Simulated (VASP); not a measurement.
# BaO (Fm-3m) in VASP: notebook

BaO is run at these levels: LDA, r2SCAN; tasks: single point.

Everything below comes from runs of VASP 6.6.1. Logs are shortened: lines on timing, memory, paths and dates and some standing lists are left out, and cuts for length are marked.

## Step 1: The cell of the first run

Symmetry: Fm-3m, No. 225, cubic system. The conventional cell has a = 5.572 Å, b = 5.572 Å, c = 5.572 Å, α = 90.00°, β = 90.00°, γ = 90.00°. Within 3.7 Å of Ba (site symmetry m-3m) lie 6 O at 2.79 Å. Within 3.7 Å of O (site symmetry m-3m) lie 6 Ba at 2.79 Å.

## Step 2: Single point, LDA

Contents of INCAR:

```
SYSTEM = BaO
PREC = Accurate
ENCUT = 600
EDIFF = 1E-6
ISMEAR = -1
SIGMA = 0.05
LREAL = .FALSE.
LASPH = .TRUE.
NELM = 120
ALGO = Normal
ISIF = 2
LWAVE = .FALSE.
LCHARG = .FALSE.
GGA = CA
NBANDS = 15
GGA_COMPAT = .FALSE.
```

Contents of KPOINTS:

```
regular mesh
0
G
  8 8 8
  0 0 0
```

Contents of POSCAR:

```
BaO
1.0
    0.0000000000      2.7861883605      2.7861883605
    2.7861883605      0.0000000000      2.7861883605
    2.7861883605      2.7861883605      0.0000000000
Ba O
1 1
Direct
    0.0000000000      0.0000000000      0.0000000000
    0.5000000000      0.5000000000      0.5000000000
```

Potentials or basis: VASP PAW LDA potentials, release 64 (Ba_sv, O).

Started as:

```sh
$ cat potpaw_LDA.64/Ba_sv/POTCAR potpaw_LDA.64/O/POTCAR > POTCAR
$ mpirun -np 1 vasp_std > vasp.out
```

OUTCAR:

```text
SYSTEM = BaO
   PREC = Accurate
   ENCUT = 600
   EDIFF = 1E-6
   ISMEAR = -1
   LREAL = .FALSE.
   LASPH = .TRUE.
   NELM = 120
   ISIF = 2
   GGA = CA

 ion  position               nearest neighbor table
   1  0.000  0.000  0.000-   2 2.79   2 2.79   2 2.79   2 2.79   2 2.79   2 2.79
   2  0.500  0.500  0.500-   1 2.79   1 2.79   1 2.79   1 2.79   1 2.79   1 2.79

  LATTYP: Found a face centered cubic cell.
 ALAT       =     5.5723767210

  Lattice vectors:

 A1 = (   0.0000000000,   2.7861883605,   2.7861883605)
 A2 = (   2.7861883605,   0.0000000000,   2.7861883605)
 A3 = (   2.7861883605,   2.7861883605,   0.0000000000)

Analysis of symmetry for initial positions (statically):
=====================================================================
 Subroutine PRICEL returns:
 Original cell was already a primitive cell.

 Routine SETGRP: Setting up the symmetry group for a
 face centered cubic supercell.

 Subroutine GETGRP returns: Found 48 space group operations
 (whereof 48 operations were pure point group operations)
 out of a pool of 48 trial point group operations.

The static configuration has the point symmetry O_h .

Analysis of symmetry for dynamics (positions and initial velocities):
=====================================================================
 Subroutine PRICEL returns:
 Original cell was already a primitive cell.

 Routine SETGRP: Setting up the symmetry group for a
 face centered cubic supercell.

 Subroutine GETGRP returns: Found 48 space group operations
 (whereof 48 operations were pure point group operations)
 out of a pool of 48 trial point group operations.

The dynamic configuration has the point symmetry O_h .

 Subroutine INISYM returns: Found 48 space group operations
 (whereof 48 operations are pure point group operations),
 and found     1 'primitive' translations

----------------------------------------------------------------------------------------

                                     Primitive cell

  volume of cell :      43.2575

  direct lattice vectors                    reciprocal lattice vectors
     0.000000000  2.786188361  2.786188361    -0.179456639  0.179456639  0.179456639
     2.786188361  0.000000000  2.786188361     0.179456639 -0.179456639  0.179456639
     2.786188361  2.786188361  0.000000000     0.179456639  0.179456639 -0.179456639

  length of vectors
     3.940265367  3.940265367  3.940265367     0.310828017  0.310828017  0.310828017

[... 89 lines left out ...]
   TEBEG  =    0.0;   TEEND  =   0.0 temperature during run
   PSTRESS=    0.0 pullay stress
   NELECT =      16.0000    total number of electrons
   NUPDOWN=      -1.0000    fix difference up-down
   EMIN   =  10.00;   EMAX   =-10.00  energy-range for DOS
   EFERMI =   0.00;   METHOD = LEGACY
   ISMEAR =    -1;   SIGMA  =   0.05  broadening in eV -4-tet -1-fermi 0-gaus
   EFERMI_NEDOS =   21; number of points for ismear=-14 and -15
   IALGO  =     38    algorithm
   IMIX   =      4    mixing-type and parameters
     AMIX     =   0.40;   BMIX     =  1.00
     AMIX_MAG =   1.60;   BMIX_MAG =  1.00
  volume/ion in A,a.u.               =      21.63       145.96
  Fermi-wavevector in a.u.,A,eV,Ry     =   1.175153  2.220717 18.789431  1.380984
  Thomas-Fermi vector in A             =   2.311538
   LORBIT       =      0    0 simple, 1 ext, 2 COOP (PROOUT), +10 PAW based schemes
   GGA     = CA    functional components
   LHFCALC =     F    Hartree Fock is set to
   AEXX    =    0.0000 exact exchange contribution
   IVDW    =     0    specifies the selected vdW correction
   LEPSILON=     F    determine dielectric tensor
   LRPA    =     F    only Hartree local field effects (RPA)
 non-spin polarized calculation
  energy-cutoff  :      600.00
  volume of cell :       43.26
 maximum number of plane-waves:      1459
   NGX = 15   NGY = 15   NGZ = 15

 number of electron      16.0000002 magnetization

 Free energy of the ion-electron system (eV)
  ---------------------------------------------------
  ext. energy  EPLUGINS =         0.00000000
  ---------------------------------------------------
  free energy    TOTEN  =       -13.08745828 eV

  energy without entropy =      -13.08745828  energy(sigma->0) =      -13.08745828

 E-fermi :   2.3782     XC(G=0):  -9.9883

 val. band max:        1.4029910251   @ k =   0.5000   0.5000   0.0000
 cond. band min:       3.2927212399   @ k =   0.5000   0.5000   0.0000
 fundamental gap:      1.8897302148
 Fermi energy:         2.3781572211

 k-point     1 :       0.0000    0.0000    0.0000
  band No.  band energies     occupation
      1     -24.3373      2.00000
      2     -13.2331      2.00000
      3      -8.8852      2.00000
      4      -8.8852      2.00000
      5      -8.8852      2.00000
      6       1.0883      2.00000
      7       1.0883      2.00000
      8       1.0883      2.00000
      9       4.6596      0.00000
     10       6.0207      0.00000
     11       6.0207      0.00000
     12       6.0207      0.00000
     13       8.2896      0.00000
     14       8.2896      0.00000
[... 401 lines left out ...]
      2     -13.7992      2.00000
      3      -9.5023      2.00000
      4      -9.4881      2.00000
      5      -8.9852      2.00000
      6      -0.1161      2.00000
      7       0.4924      2.00000
      8       0.5677      2.00000
      9       6.1392      0.00000
     10       6.7391      0.00000
     11       9.1235      0.00000
     12       9.1867      0.00000
     13      11.3765      0.00000
     14      12.9331      0.00000
     15      13.1990      0.00000

 [... further k-points ...]

------------------------ aborting loop because EDIFF is reached ----------------------------------------

  FORCE on cell =-STRESS in cart. coord.  units (eV):
  Direction    XX          YY          ZZ          XY          YZ          ZX
  --------------------------------------------------------------------------------------
  -------------------------------------------------------------------------------------
  Total       -1.0398350     -1.0398350     -1.0398350     -0.0000000      0.0000000     -0.0000000
  in kB      -38.5135546    -38.5135546    -38.5135546     -0.0000000      0.0000000     -0.0000000
  external PRESSURE =     -38.5135546 kB  Pullay stress =       0.0000000 kB

 VOLUME and BASIS-vectors are now :
 -----------------------------------------------------------------------------
  energy-cutoff  :      600.00
  volume of cell :       43.26
      direct lattice vectors                 reciprocal lattice vectors
     0.000000000  2.786188361  2.786188361    -0.179456639  0.179456639  0.179456639
     2.786188361  0.000000000  2.786188361     0.179456639 -0.179456639  0.179456639
     2.786188361  2.786188361  0.000000000     0.179456639  0.179456639 -0.179456639

 POSITION                                       TOTAL-FORCE (eV/Angst)
 -----------------------------------------------------------------------------------
      0.00000      0.00000      0.00000         0.000000     -0.000000     -0.000000
      2.78619      2.78619      2.78619        -0.000000      0.000000      0.000000
 -----------------------------------------------------------------------------------
    total drift:                                0.000000     -0.000000      0.000000

  FREE ENERGIE OF THE ION-ELECTRON SYSTEM (eV)
  ---------------------------------------------------
  free  energy   TOTEN  =       -13.0874582753 eV

  energy  without entropy=      -13.0874582751  energy(sigma->0) =      -13.08745828
```

Run time: 7.8 s. Hardware: 1 thread of Intel Xeon 6975P-C (Granite Rapids), shared host; peak memory 0.16 GiB.

Results:

- Free energy: -13.0875 eV
- Pressure: -3.9 GPa
- Band gap on the k mesh: 1.89 eV

Caveat: the cell stands under tension; spin-orbit coupling is left out, which moves the levels of the heavy elements. A k mesh can miss the band edges.

## Step 3: Single point, LDA

This run uses another cell than the first one, of 22.04 Å³/atom.

Contents of INCAR:

```
  PREC = Accurate
  ENCUT = 600
  EDIFF = 1E-6
  ISMEAR = -1
  SIGMA = 0.05
  LREAL = F
  LASPH = T
  NELM = 120
  ALGO = Normal
  ISIF = 2
  LWAVE = F
  LCHARG = T
  LELF = T
  LVHAR = T
  NBANDS = 15
  GGA_COMPAT = F
```

Contents of KPOINTS:

```
Automatic mesh
0
Gamma
  8 8 8
```

Contents of POSCAR:

```
BaO
1.0
    0.0000000000      2.8039352617      2.8039352617
    2.8039352617      0.0000000000      2.8039352617
    2.8039352617      2.8039352617      0.0000000000
Ba O
1 1
Direct
    0.0000000000      0.0000000000      0.0000000000
    0.5000000000      0.5000000000      0.5000000000
```

Potentials or basis: VASP PAW LDA potentials, release 64 (Ba_sv, O).

Started as:

```sh
$ cat potpaw_LDA.64/Ba_sv/POTCAR potpaw_LDA.64/O/POTCAR > POTCAR
$ mpirun -np 1 vasp_std > vasp.out
```

OUTCAR:

```text
PREC = Accurate
   ENCUT = 600
   EDIFF = 1E-6
   ISMEAR = -1
   LREAL = F
   LASPH = T
   NELM = 120
   ISIF = 2

 ion  position               nearest neighbor table
   1  0.000  0.000  0.000-   2 2.80   2 2.80   2 2.80   2 2.80   2 2.80   2 2.80
   2  0.500  0.500  0.500-   1 2.80   1 2.80   1 2.80   1 2.80   1 2.80   1 2.80

  LATTYP: Found a face centered cubic cell.
 ALAT       =     5.6078705234

  Lattice vectors:

 A1 = (   0.0000000000,   2.8039352617,   2.8039352617)
 A2 = (   2.8039352617,   0.0000000000,   2.8039352617)
 A3 = (   2.8039352617,   2.8039352617,   0.0000000000)

Analysis of symmetry for initial positions (statically):
=====================================================================
 Subroutine PRICEL returns:
 Original cell was already a primitive cell.

 Routine SETGRP: Setting up the symmetry group for a
 face centered cubic supercell.

 Subroutine GETGRP returns: Found 48 space group operations
 (whereof 48 operations were pure point group operations)
 out of a pool of 48 trial point group operations.

The static configuration has the point symmetry O_h .

Analysis of symmetry for dynamics (positions and initial velocities):
[... 174 lines left out ...]
      8       1.0055      2.00000
      9       4.4537      0.00000
     10       5.9000      0.00000
     11       5.9000      0.00000
     12       5.9000      0.00000
     13       8.1217      0.00000
     14       8.1217      0.00000
[... 401 lines left out ...]
      2     -13.8344      2.00000
      3      -9.6338      2.00000
      4      -9.6223      2.00000
      5      -9.1495      2.00000
      6      -0.1756      2.00000
      7       0.4090      2.00000
      8       0.4863      2.00000
      9       5.9984      0.00000
     10       6.5902      0.00000
     11       8.8868      0.00000
     12       8.9898      0.00000
     13      11.1215      0.00000
     14      12.6675      0.00000
     15      12.9121      0.00000

 [... further k-points ...]

------------------------ aborting loop because EDIFF is reached ----------------------------------------

  FORCE on cell =-STRESS in cart. coord.  units (eV):
  Direction    XX          YY          ZZ          XY          YZ          ZX
  --------------------------------------------------------------------------------------
  -------------------------------------------------------------------------------------
  Total       -1.3919941     -1.3919941     -1.3919941     -0.0000000      0.0000000      0.0000000
  in kB      -50.5841008    -50.5841008    -50.5841008     -0.0000000      0.0000000      0.0000000
  external PRESSURE =     -50.5841008 kB  Pullay stress =       0.0000000 kB

 VOLUME and BASIS-vectors are now :
 -----------------------------------------------------------------------------
  energy-cutoff  :      600.00
  volume of cell :       44.09
      direct lattice vectors                 reciprocal lattice vectors
     0.000000000  2.803935262  2.803935262    -0.178320807  0.178320807  0.178320807
     2.803935262  0.000000000  2.803935262     0.178320807 -0.178320807  0.178320807
     2.803935262  2.803935262  0.000000000     0.178320807  0.178320807 -0.178320807

 POSITION                                       TOTAL-FORCE (eV/Angst)
 -----------------------------------------------------------------------------------
      0.00000      0.00000      0.00000         0.000000      0.000000      0.000000
      2.80394      2.80394      2.80394         0.000000     -0.000000      0.000000
 -----------------------------------------------------------------------------------
    total drift:                                0.000000     -0.000000      0.000000

  FREE ENERGIE OF THE ION-ELECTRON SYSTEM (eV)
  ---------------------------------------------------
  free  energy   TOTEN  =       -13.0651049750 eV

  energy  without entropy=      -13.0651049749  energy(sigma->0) =      -13.06510497
```

OSZICAR:

```text
N       E                     dE             d eps       ncg     rms          rms(c)
DAV:   1     0.842934733398E+02    0.84293E+02   -0.87186E+03   870   0.113E+03
DAV:   2    -0.110018470276E+02   -0.95295E+02   -0.85464E+02  1238   0.210E+02
DAV:   3    -0.155669123573E+02   -0.45651E+01   -0.45244E+01  1094   0.452E+01
DAV:   4    -0.156217822273E+02   -0.54870E-01   -0.54860E-01  1056   0.498E+00
DAV:   5    -0.156229977506E+02   -0.12155E-02   -0.12155E-02  1059   0.612E-01    0.922E+00
DAV:   6    -0.134398690098E+02    0.21831E+01   -0.86254E+00   898   0.210E+01    0.639E+00
DAV:   7    -0.131326974138E+02    0.30717E+00   -0.78815E-01   990   0.660E+00    0.209E+00
DAV:   8    -0.130685240821E+02    0.64173E-01   -0.11798E-01  1108   0.309E+00    0.615E-01
DAV:   9    -0.130650315750E+02    0.34925E-02   -0.11261E-02   996   0.922E-01    0.197E-01
DAV:  10    -0.130651323118E+02   -0.10074E-03   -0.13494E-03   996   0.294E-01    0.666E-02
DAV:  11    -0.130651156626E+02    0.16649E-04   -0.17411E-04   989   0.119E-01    0.344E-02
DAV:  12    -0.130651051909E+02    0.10472E-04   -0.86774E-06  1073   0.276E-02    0.441E-03
DAV:  13    -0.130651049750E+02    0.21584E-06   -0.11122E-06   821   0.705E-03
   1 F= -.13065105E+02 E0= -.13065105E+02  d E =-.149376E-09
```

stdout:

```text
POSCAR found type information on POSCAR BaO
 POSCAR found :  2 types and       2 ions
 scaLAPACK will be used
 LDA part: xc-table for (Slater(with rela. corr.)+CA(PZ))
 , standard interpolation
 POSCAR, INCAR and KPOINTS ok, starting setup
 FFT: planning ... GRIDC
 FFT: planning ... GRID_SOFT
 FFT: planning ... GRID
 WAVECAR not read
 entering main loop
```

It took 8.4 s on 1 thread of Intel Xeon 6975P-C (Granite Rapids), shared host; peak memory 0.16 GiB.

Results:

```yaml
Free_energy: -13.0651 eV
Pressure: -5.1 GPa
Band_gap_on_the_k_mesh: 1.95 eV
```

Caveat: the cell stands under tension; spin-orbit coupling is left out, which moves the levels of the heavy elements.

## Step 4: Single point, r2SCAN

This run uses another cell than the first one, of 19.55 Å³/atom.

Contents of POSCAR:

```
BaO
1.0
    0.0000000000      2.6938617990      2.6938617990
    2.6938617990      0.0000000000      2.6938617990
    2.6938617990      2.6938617990      0.0000000000
Ba O
1 1
Direct
    0.0000000000      0.0000000000      0.0000000000
    0.5000000000      0.5000000000      0.5000000000
```

Contents of INCAR.step1:

```
PREC     = Accurate       # precision mode
ENCUT    = 660            # plane-wave cutoff, eV
ISMEAR   = -1             # smearing method
SIGMA    = 0.05           # smearing width, eV
LREAL    = False          # projectors in reciprocal space
LASPH    = True           # aspherical terms in the spheres
NELM     = 120            # most SCF steps
NBANDS   = 15             # bands
GGA      = PE             # functional
ALGO     = Normal         # electronic algorithm
EDIFF    = 1E-5           # SCF threshold, eV
LWAVE    = True           # write WAVECAR
LCHARG   = False          # write CHGCAR
GGA_COMPAT= False
```

Contents of INCAR.step2:

```
PREC     = Accurate       # precision mode
ENCUT    = 660            # plane-wave cutoff, eV
EDIFF    = 1E-6           # SCF threshold, eV
ISMEAR   = -1             # smearing method
SIGMA    = 0.05           # smearing width, eV
LREAL    = False          # projectors in reciprocal space
LASPH    = True           # aspherical terms in the spheres
NELM     = 120            # most SCF steps
ALGO     = Normal         # electronic algorithm
ISIF     = 2              # what is computed and relaxed
LWAVE    = False          # write WAVECAR
LCHARG   = False          # write CHGCAR
METAGGA  = R2SCAN         # meta-GGA
LMIXTAU  = True         
NBANDS   = 15             # bands
ISTART   = 1            
GGA_COMPAT= False
```

KPOINTS is that of step 3.

Potentials or basis: VASP PAW PBE potentials, release 64 (Ba_sv, O).

Started as:

```sh
$ cat potpaw_PBE.64/Ba_sv/POTCAR potpaw_PBE.64/O/POTCAR > POTCAR
$ cp INCAR.step1 INCAR
$ mpirun -np 1 vasp_std > vasp.out
$ cp INCAR.step2 INCAR
$ mpirun -np 1 vasp_std > vasp.out
```

Run time: 32 s. Hardware: 1 thread of Intel Xeon 6975P-C (Granite Rapids), shared host; peak memory 0.19 GiB.

It converged, with:

```
Free energy            : -37.7012 eV
Pressure               : 10.2 GPa
Band gap on the k mesh : 1.98 eV
```

Levels at points of the mesh, in eV from the valence-band top:
```
           k point  band 5  band 6  band 7  band 8  band 9  band 10  band 11  band 12
(0.00, 0.00, 0.00)  -10.64   -0.62   -0.62   -0.62    4.51     5.03     5.03     5.03
(0.50, 0.00, 0.00)  -10.77   -2.34   -1.93   -1.93    5.37     7.88     7.88     9.16
(0.50, 0.50, 0.00)  -11.38   -0.32   -0.32    0.00    1.98     6.90     9.90    10.52
```

Caveat: the cell stands under pressure; the PAW data sets were made with another functional, which shifts forces and pressure a little; spin-orbit coupling is left out, which moves the levels of the heavy elements. r2SCAN opens gaps a little over a GGA but as a rule still falls short of measured ones.

(Part 1 of 2 ends here.)
